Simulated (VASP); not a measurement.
# Si8HO16 (a cell with a defect) in VASP: further runs

Si8HO16 (a cell with a defect) is run at these levels: PBE+D3(BJ); tasks: single point.

Everything below comes from runs of VASP 6.6.1. Logs are shortened: lines on timing, memory, paths and dates and some standing lists are left out, and cuts for length are marked.

### Step 1. The cell of the first run

The cell holds a defect, 25 atoms: a = 7.160 Å, b = 7.160 Å, c = 7.160 Å, α = 90.00°, β = 90.00°, γ = 90.00°.

### Step 2. Single point, PBE+D3(BJ), collinear spin

INCAR

```
PREC = Accurate
ENCUT = 520
EDIFF = 1E-6
ISMEAR = -1
SIGMA = 0.05
LREAL = F
LASPH = T
NELM = 200
ALGO = Normal
ISIF = 2
LWAVE = F
LCHARG = T
ISPIN = 2
MAGMOM = 0 0 0 0 0 0 0 0 0 0 0 0 0 0 0 0 0 0 0 0 0 0 0 0 1
LORBIT = 11
GGA = PE
IVDW = 12
LELF = T
LVHAR = T
NBANDS = 86
GGA_COMPAT = F
```

KPOINTS

```
regular mesh
0
Gamma
  1 1 1
```

POSCAR

```
Si8HO16
1.0
    7.1600000000      0.0000000000      0.0000000000
    0.0000000000      7.1600000000      0.0000000000
    0.0000000000      0.0000000000      7.1600000000
Si O H
8 16 1
Direct
    0.2604888268      0.2826815642      0.2689525140
    0.2572765363      0.7159357542      0.7115223464
    0.7325698324      0.2331703911      0.7829329609
    0.7770391061      0.7752932961      0.2506005587
    1.0476117318      0.9971089385      0.9811033520
    0.5010893855      0.0202234637      0.4894413408
    0.4823882682      0.5093016760      0.0109357542
   -0.0145111732      0.4721927374      0.4912290503
    0.1727513966      0.1387430168      0.1022486034
    0.3338687151      0.8619413408      0.5727653631
    0.5822625698      0.3155726257      0.9329189944
    0.8980027933      0.6522486034      0.3941201117
    0.6212430168      0.6606005587      0.0996368715
    0.8181424581      0.4039944134      0.6616620112
    0.1028212291      0.8059217877      0.8592458101
    0.4077793296      0.2151536313      0.4152094972
    0.1655865922      0.5268016760      0.6312150838
    0.6233659218      0.9099162011      0.3531564246
    0.9228072626      0.1349441341      0.8575698324
    0.2969273743      0.4805726257      0.1624162011
    0.6251815642      0.0588128492      0.6833798883
    0.4105167598      0.6073044693      0.8249860335
    0.9370810056      0.8996229050      0.1500698324
    0.0367178771      0.3239245810      0.3285474860
    0.3678631285      0.9362150838      0.9561592179
```

Potentials or basis: VASP PAW PBE potentials, release 64 (Si, O, H).

Launch:

```console
$ cat potpaw_PBE.64/Si/POTCAR potpaw_PBE.64/O/POTCAR potpaw_PBE.64/H/POTCAR > POTCAR
$ mpirun -np 1 vasp_gam > vasp.out
```

OUTCAR:

```text
PREC = Accurate
   ENCUT = 520
   EDIFF = 1E-6
   ISMEAR = -1
   LREAL = F
   LASPH = T
   NELM = 200
   ISIF = 2
   ISPIN = 2
   LORBIT = 11
   GGA = PE
   IVDW = 12
 IVDW          = 12

 ion  position               nearest neighbor table
   1  0.260  0.283  0.269-  16 1.56  20 1.63  24 1.68   9 1.70   8 2.87   7 2.93   6 3.00
   2  0.257  0.716  0.712-  10 1.54  22 1.57  17 1.61  15 1.66   8 3.05   7 3.06
   3  0.733  0.233  0.783-  14 1.62  19 1.62  21 1.63  11 1.63   6 3.08   7 3.13
   4  0.777  0.775  0.251-  12 1.61  23 1.62  18 1.64  13 1.76   6 3.15   8 3.15
   5  0.048  0.997  0.981-  19 1.60  23 1.61   9 1.61  15 1.67
   6  0.501  0.020  0.489-  18 1.53  16 1.64  21 1.67  10 1.75   1 3.00   3 3.08   4 3.15
   7  0.482  0.509  0.011-  22 1.59  13 1.60  11 1.66  20 1.73   1 2.93   2 3.06   3 3.13
   8  0.985  0.472  0.491-  12 1.59  24 1.62  17 1.68  14 1.78   1 2.87   2 3.05   4 3.15
   9  0.173  0.139  0.102-   5 1.61   1 1.70
  10  0.334  0.862  0.573-   2 1.54   6 1.75
  11  0.582  0.316  0.933-   3 1.63   7 1.66
  12  0.898  0.652  0.394-   8 1.59   4 1.61
  13  0.621  0.661  0.100-   7 1.60   4 1.76
  14  0.818  0.404  0.662-   3 1.62   8 1.78
[... 8 lines left out ...]
  23  0.937  0.900  0.150-   5 1.61   4 1.62
  24  0.037  0.324  0.329-   8 1.62   1 1.68
  25  0.368  0.936  0.956-

  LATTYP: Found a simple cubic cell.
 ALAT       =     7.1600000000

  Lattice vectors:

 A1 = (   7.1600000000,   0.0000000000,   0.0000000000)
 A2 = (   0.0000000000,   7.1600000000,   0.0000000000)
 A3 = (   0.0000000000,   0.0000000000,   7.1600000000)

Analysis of symmetry for initial positions (statically):
=====================================================================
 Subroutine PRICEL returns:
 Original cell was already a primitive cell.

 Routine SETGRP: Setting up the symmetry group for a
 simple cubic supercell.

 Subroutine GETGRP returns: Found  1 space group operations
 (whereof  1 operations were pure point group operations)
 out of a pool of 48 trial point group operations.

The static configuration has the point symmetry C_1 .

Analysis of symmetry for dynamics (positions and initial velocities):
=====================================================================
 Subroutine PRICEL returns:
 Original cell was already a primitive cell.

 Routine SETGRP: Setting up the symmetry group for a
 simple cubic supercell.

 Subroutine GETGRP returns: Found  1 space group operations
 (whereof  1 operations were pure point group operations)
 out of a pool of 48 trial point group operations.

The dynamic configuration has the point symmetry C_1 .

Analysis of structural, dynamic, and magnetic symmetry:
=====================================================================
 Subroutine PRICEL returns:
 Original cell was already a primitive cell.

 Routine SETGRP: Setting up the symmetry group for a
 simple cubic supercell.

 Subroutine GETGRP returns: Found  1 space group operations
 (whereof  1 operations were pure point group operations)
 out of a pool of 48 trial point group operations.

The overall configuration has the point symmetry C_1 .

 Subroutine INISYM returns: Found  1 space group operations
 (whereof  1 operations are pure point group operations),
 and found     1 'primitive' translations

----------------------------------------------------------------------------------------

                                     Primitive cell

  volume of cell :     367.0617

  direct lattice vectors                    reciprocal lattice vectors
     7.160000000  0.000000000  0.000000000     0.139664804  0.000000000  0.000000000
     0.000000000  7.160000000  0.000000000     0.000000000  0.139664804  0.000000000
     0.000000000  0.000000000  7.160000000     0.000000000  0.000000000  0.139664804

  length of vectors
     7.160000000  7.160000000  7.160000000     0.139664804  0.139664804  0.139664804

  position of ions in fractional coordinates (direct lattice)
     0.260488827  0.282681564  0.268952514
     0.257276536  0.715935754  0.711522346
     0.732569832  0.233170391  0.782932961
     0.777039106  0.775293296  0.250600559
     0.047611732  0.997108938  0.981103352
     0.501089386  0.020223464  0.489441341
[... 17 lines left out ...]
     0.036717877  0.323924581  0.328547486
     0.367863128  0.936215084  0.956159218

  ion indices of the primitive-cell ions
   primitive index   ion index
                 1           1
                 2           2
                 3           3
                 4           4
                 5           5
                 6           6
[... 17 lines left out ...]
                24          24
                25          25

----------------------------------------------------------------------------------------

 KPOINTS: regular mesh

Automatic generation of k-mesh.
 Grid dimensions read from file:
 generate k-points for:    1    1    1

 Generating k-lattice:

  Cartesian coordinates                     Fractional coordinates (reciprocal lattice)
     0.139664804  0.000000000  0.000000000     1.000000000  0.000000000  0.000000000
     0.000000000  0.139664804  0.000000000     0.000000000  1.000000000  0.000000000
     0.000000000  0.000000000  0.139664804     0.000000000  0.000000000  1.000000000

  Length of vectors
     0.139664804  0.139664804  0.139664804

  Shift w.r.t. Gamma in fractional coordinates (k-lattice)
     0.000000000  0.000000000  0.000000000

 Subroutine IBZKPT returns following result:
 ===========================================

 Found      1 irreducible k-points:

 Following reciprocal coordinates:
            Coordinates               Weight
  0.000000  0.000000  0.000000      1.000000
   k-points           NKPTS =      1   k-points in BZ     NKDIM =      1   number of bands    NBANDS=     86
   number of dos      NEDOS =    301   number of ions     NIONS =     25
   total plane-waves  NPLWV = 157464
   dimension x,y,z NGX =    54 NGY =   54 NGZ =   54
   dimension x,y,z NGXF=   108 NGYF=  108 NGZF=  108
   ions per type =               8  16   1
   NGX,Y,Z   is equivalent  to a cutoff of  12.54, 12.54, 12.54 a.u.
   NGXF,Y,Z  is equivalent  to a cutoff of  25.08, 25.08, 25.08 a.u.
 SYSTEM =  unknown system
   PREC   = accura    normal or accurate (medium, high low for compatibility)
   ISTART =      0    job   : 0-new  1-cont  2-samecut
   ICHARG =      2    charge: 1-file 2-atom 10-const
   ISPIN  =      2    spin polarized calculation?
   LNONCOLLINEAR =      F non collinear calculations
   LSORBIT =      F    spin-orbit coupling
   LASPH  =      T    aspherical Exc in radial PAW
   ENCUT  =  520.0 eV  38.22 Ry    6.18 a.u.  13.31 13.31 13.31*2*pi/ulx,y,z
   NELM   =    200;   NELMIN=  2; NELMDL= -5     # of ELM steps
   EDIFF  = 0.1E-05   stopping-criterion for ELM
   LREAL  =      F    real-space projection
   EDIFFG = 0.1E-04   stopping-criterion for IOM
   NSW    =      0    number of steps for IOM
   IBRION =     -1    ionic relax: 0-MD 1-quasi-New 2-CG
   NFREE  =      0    steps in history (QN), initial steepest desc. (CG)
   ISIF   =      2    stress and relaxation
   ISYM   =      2    0-nonsym 1-usesym 2-fastsym
   POTIM  = 0.5000    time-step for ionic-motion
   TEBEG  =    0.0;   TEEND  =   0.0 temperature during run
   PSTRESS=    0.0 pullay stress
   NELECT =     129.0000    total number of electrons
   NUPDOWN=      -1.0000    fix difference up-down
   EMIN   =  10.00;   EMAX   =-10.00  energy-range for DOS
   EFERMI =   0.00;   METHOD = LEGACY
   ISMEAR =    -1;   SIGMA  =   0.05  broadening in eV -4-tet -1-fermi 0-gaus
   EFERMI_NEDOS =   21; number of points for ismear=-14 and -15
   IALGO  =     38    algorithm
   IMIX   =      4    mixing-type and parameters
     AMIX     =   0.40;   BMIX     =  1.00
     AMIX_MAG =   1.60;   BMIX_MAG =  1.00
  volume/ion in A,a.u.               =      14.68        99.08
  Fermi-wavevector in a.u.,A,eV,Ry     =   1.155292  2.183185 18.159686  1.334699
  Thomas-Fermi vector in A             =   2.291922
   LORBIT       =     11    0 simple, 1 ext, 2 COOP (PROOUT), +10 PAW based schemes
   GGA     = PE    functional components
   LHFCALC =     F    Hartree Fock is set to
   AEXX    =    0.0000 exact exchange contribution
   IVDW    =    12    specifies the selected vdW correction
   LEPSILON=     F    determine dielectric tensor
   LRPA    =     F    only Hartree local field effects (RPA)
 spin polarized calculation
  energy-cutoff  :      520.00
  volume of cell :      367.06
 maximum number of plane-waves:      4922
 NGX is ok and might be reduce to    54
   NGX = 27   NGY = 27   NGZ = 27

 number of electron     128.9999988 magnetization       1.0000000

 Free energy of the ion-electron system (eV)
  ---------------------------------------------------
  ext. energy  EPLUGINS =         0.00000000
  ---------------------------------------------------
  free energy    TOTEN  =      -186.41750124 eV

  energy without entropy =     -186.41750124  energy(sigma->0) =     -186.41750124

 E-fermi :   2.2029     XC(G=0):  -8.1987

 val. band max:        0.9902157052   @ k =   0.0000   0.0000   0.0000
 cond. band min:       3.8907449822   @ k =   0.0000   0.0000   0.0000
 fundamental gap:      2.9005292770
 Fermi energy:         2.2028527652

 spin component 1

 k-point     1 :       0.0000    0.0000    0.0000
  band No.  band energies     occupation
      1     -20.0428      1.00000
      2     -19.3046      1.00000
      3     -19.0065      1.00000
      4     -18.7844      1.00000
      5     -18.5227      1.00000
      6     -18.4012      1.00000
[... 68 lines left out ...]
     75       8.8229      0.00000
     76       8.8842      0.00000
 Fermi energy:         2.2028527652

 spin component 2

 k-point     1 :       0.0000    0.0000    0.0000
  band No.  band energies     occupation
      1     -20.0407      1.00000
      2     -19.2995      1.00000
      3     -18.9973      1.00000
      4     -18.7744      1.00000
      5     -18.5110      1.00000
      6     -18.3880      1.00000
[... 68 lines left out ...]
     75       8.8503      0.00000
     76       8.9184      0.00000
 [bands above 76 left out]

------------------------ aborting loop because EDIFF is reached ----------------------------------------

 Edisp (eV)   -2.84091

 E8    (eV) :    -0.9332

  FORCE on cell =-STRESS in cart. coord.  units (eV):
  Direction    XX          YY          ZZ          XY          YZ          ZX
  --------------------------------------------------------------------------------------
  -------------------------------------------------------------------------------------
  Total      -3.97285     0.94274     1.25682    -5.43323    -4.25493     2.07169
  in kB     -17.34099     4.11495     5.48586   -23.71535   -18.57225     9.04265
  external pressure =       -2.58 kB  Pullay stress =        0.00 kB

 VOLUME and BASIS-vectors are now :
 -----------------------------------------------------------------------------
  energy-cutoff  :      520.00
  volume of cell :      367.06
      direct lattice vectors                 reciprocal lattice vectors
     7.160000000  0.000000000  0.000000000     0.139664804  0.000000000  0.000000000
     0.000000000  7.160000000  0.000000000     0.000000000  0.139664804  0.000000000
     0.000000000  0.000000000  7.160000000     0.000000000  0.000000000  0.139664804

 POSITION                                       TOTAL-FORCE (eV/Angst)
 -----------------------------------------------------------------------------------
      1.86510      2.02400      1.92570        -5.156286      0.074274     -4.057123
      1.84210      5.12610      5.09450        -1.928986     -0.726176      2.133690
      5.24520      1.66950      5.60580         0.906540      0.075328     -0.148828
      5.56360      5.55110      1.79430        -1.312873     -0.398477     -2.229034
      0.34090      7.13930      7.02470        -0.113580     -0.894687     -0.016390
      3.58780      0.14480      3.50440        -1.756549     -1.190667      5.015651
[... 17 lines left out ...]
      0.26290      2.31930      2.35240         0.532094      0.021048      2.249540
      2.63390      6.70330      6.84610         0.355538      0.118507      0.082558
 -----------------------------------------------------------------------------------
    total drift:                                0.001362      0.001380     -0.000611

  FREE ENERGIE OF THE ION-ELECTRON SYSTEM (eV)
  ---------------------------------------------------
  free  energy   TOTEN  =      -189.2584095355 eV

  energy  without entropy=     -189.2584095355  energy(sigma->0) =     -189.25840954

 total charge

# of ion       s       p       d       tot
------------------------------------------
    1        0.647   0.968   0.000   1.615
    2        0.659   1.052   0.000   1.711
    3        0.640   0.980   0.000   1.619
    4        0.617   0.922   0.000   1.540
    5        0.635   0.985   0.000   1.620
    6        0.634   0.958   0.000   1.592
[... 17 lines left out ...]
   24        1.569   3.620   0.000   5.189
   25        0.400   0.003   0.000   0.402
--------------------------------------------------
tot         30.335  66.499   0.000  96.834

 magnetization (x)

# of ion       s       p       d       tot
------------------------------------------
    1       -0.000  -0.000   0.000  -0.000
    2       -0.001  -0.002   0.000  -0.003
    3        0.000  -0.000   0.000   0.000
    4        0.000  -0.000   0.000   0.000
    5       -0.002  -0.004   0.000  -0.007
    6        0.000   0.000   0.000   0.000
[... 17 lines left out ...]
   24        0.001   0.001   0.000   0.002
   25        0.353   0.000   0.000   0.353
--------------------------------------------------
tot          0.365   0.147   0.000   0.512
```

It took 3.8 min on 1 thread of Intel Xeon 8481C, shared host; peak memory 0.5 GiB.

What came out:

* Free energy: -189.2584 eV
* Pressure: -0.3 GPa
* Largest force: 6.561 eV/Å
* Net moment: 1.00 μB per cell
* Site moments: Si -0.00, +0.00, -0.01 (each value once); O +0.06, +0.01, +0.00, +0.07, -0.00 (each value once); H +0.35 μB
* Valence electrons inside the program's atomic spheres: Si 1.61, 1.71, 1.62, 1.54, 1.59, 1.60, 1.57 (each value once); O 5.21, 5.23, 5.27, 5.18, 5.16, 5.25, 5.30, 5.26, 5.15, 5.20, 5.31, 5.19 (each value once); H 0.40
* Dispersion energy per atom: -0.114 eV

Forces in eV/Å, atoms in the order of the input:
```
Si  -5.156  0.074 -4.057
Si  -1.929 -0.726  2.134
Si   0.907  0.075 -0.149
Si  -1.313 -0.398 -2.229
Si  -0.114 -0.895 -0.016
Si  -1.757 -1.191  5.016
Si  -0.376  0.084  0.093
Si  -1.133 -0.587  3.885
O    3.271  0.110  0.441
O    2.006  3.566 -3.052
O   -0.184  0.317  1.305
O   -0.957  0.530 -0.165
O    2.913  0.958  2.312
O    0.894  0.610 -2.640
O    0.316  1.220 -0.268
O    1.174 -1.112  0.816
O   -2.253 -0.893 -2.887
O    1.717 -0.948 -2.041
O   -0.402  0.004  0.049
O    3.004 -0.340 -0.985
O   -1.067  0.386 -1.754
O    1.662  0.004  0.836
O   -2.112 -0.989  1.023
O    0.532  0.021  2.250
H    0.356  0.119  0.083
```

Caveat: the k points lie up to 0.88 Å⁻¹ apart, too coarse for converged energies, forces and pressures; the atoms stand as in a frame of molecular dynamics.

### Step 3. Single point, PBE+D3(BJ), collinear spin

INCAR

```
ALGO = Normal
EDIFF = 1E-6
ENCUT = 520
GGA = PE
GGA_COMPAT = F
ISIF = 2
ISMEAR = -1
ISPIN = 2
IVDW = 12
LASPH = T
LCHARG = F
LORBIT = 11
LREAL = F
LWAVE = F
MAGMOM = 0 0 0 0 0 0 0 0 0 0 0 0 0 0 0 0 0 0 0 0 0 0 0 0 0.79
NBANDS = 86
NELM = 200
PREC = Accurate
SIGMA = 0.05
```

KPOINTS

```
k-points
0
Gamma
  1 1 1
```

POSCAR

```
Si8HO16
1.0
    7.1600000000      0.0000000000      0.0000000000
    0.0000000000      7.1600000000      0.0000000000
    0.0000000000      0.0000000000      7.1600000000
Si O H
8 16 1
Direct
    0.2533659218      0.2946368715      0.2787569832
    0.2306703911      0.7264106145      0.7922625698
    0.7908798883      0.2119832402      0.7133519553
    0.7260335196      0.7730726257      0.2243854749
    1.0131843575      1.0210335196      1.0123882682
    0.4700139665     -0.0051117318      0.5135195531
    0.5275698324      0.4637569832     -0.0214385475
   -0.0217039106      0.5350977654      0.4895391061
    0.1534357542      0.1431424581      0.1507262570
    0.3726256983      0.8540223464      0.6643854749
    0.6665223464      0.3247346369      0.8610474860
    0.8496089385      0.6996648045      0.3962569832
    0.6669832402      0.6037011173      0.0961731844
    0.8675698324      0.3614245810      0.5546508380
    0.1152653631      0.8198184358      0.9646787709
    0.3301396648      0.1814804469      0.4696089385
    0.0877932961      0.6125837989      0.6737011173
    0.5324860335      0.8883659218      0.3148184358
    0.9710754190      0.1011312849      0.7989804469
    0.4419832402      0.3332960894      0.1489106145
    0.6696787709      0.0721787709      0.5875837989
    0.3456983240      0.5519832402      0.8759217877
    0.8271229050      0.9502234637      0.1284078212
    0.1289664804      0.4804189944      0.3260893855
    0.7289664804      0.8034078212      0.7812849162
```

Potentials or basis: VASP PAW PBE potentials, release 64 (Si, O, H).

Launch:

```console
$ cat potpaw_PBE.64/Si/POTCAR potpaw_PBE.64/O/POTCAR potpaw_PBE.64/H/POTCAR > POTCAR
$ mpirun -np 1 vasp_gam > vasp.out
```

Wall time 2.5 min (1 thread of Intel Xeon 8481C, shared host); peak memory 0.5 GiB.

Results (log left out):

```
Free energy                                           : -191.4937 eV
Pressure                                              : -1.9 GPa
Largest force                                         : 3.868 eV/Å
Net moment                                            : 1.00 μB per cell
Site moments                                          : Si +0.00, -0.00 (each value once); O +0.00, +0.01, +0.02 (each value once); H +0.38 μB
Valence electrons inside the program's atomic spheres : Si 1.59, 1.65, 1.62, 1.61, 1.55, 1.54, 1.57, 1.66; O 5.24, 5.22, 5.25, 5.28, 5.16, 5.29, 5.14, 5.19, 5.20, 5.26, 5.23, 5.21 (each value once); H 0.39
Dispersion energy per atom                            : -0.114 eV
```

Forces on the atoms (eV/Å):
```
Si   2.487 -0.317  0.267
Si   0.901  0.714  0.516
Si   0.351  0.933 -1.626
Si  -2.143  2.557  1.958
Si   0.702 -1.226  0.881
Si  -0.203  0.432 -2.133
Si  -0.254 -1.100  2.052
Si   1.304  2.355 -0.509
O   -2.765 -1.492 -1.886
O   -0.378  0.401  0.264
O   -0.653  0.678  0.453
O    0.579 -0.641  0.840
O   -0.361 -0.313 -1.536
O   -1.426 -2.224  1.032
O    0.895  0.737 -0.225
O    0.172 -0.601 -0.239
O   -2.081 -0.455 -2.234
O    0.292 -0.982  0.472
O   -0.360  0.656  1.364
O   -0.410  0.721  0.216
O   -0.347 -0.429  0.675
O    2.193 -0.442  0.611
O    0.882  0.996 -1.110
O    0.612 -0.791 -0.106
H    0.011 -0.166  0.002
```

Stress tensor (GPa, compression positive):
```
-1.80  3.52  2.62
 3.52 -0.97  0.64
 2.62  0.64 -2.89
```

Levels at points of the mesh, in eV from the Fermi level:
Spin up:
```csv
k point,band 61,band 62,band 63,band 64,band 65,band 66,band 67,band 68,band 69,band 70
"(0.00, 0.00, 0.00)",-1.89,-1.78,-1.48,-1.40,-1.17,3.85,5.89,6.06,6.48,6.58
```
Spin down:
| k point | band 61 | band 62 | band 63 | band 64 | band 65 | band 66 | band 67 | band 68 |
| --- | --- | --- | --- | --- | --- | --- | --- | --- |
| (0.00, 0.00, 0.00) | -1.87 | -1.77 | -1.47 | -1.39 | 2.79 | 4.52 | 5.90 | 6.19 |

Caveat: the k points lie up to 0.88 Å⁻¹ apart, too coarse for converged energies, forces and pressures.

[end of part 1 of 2]
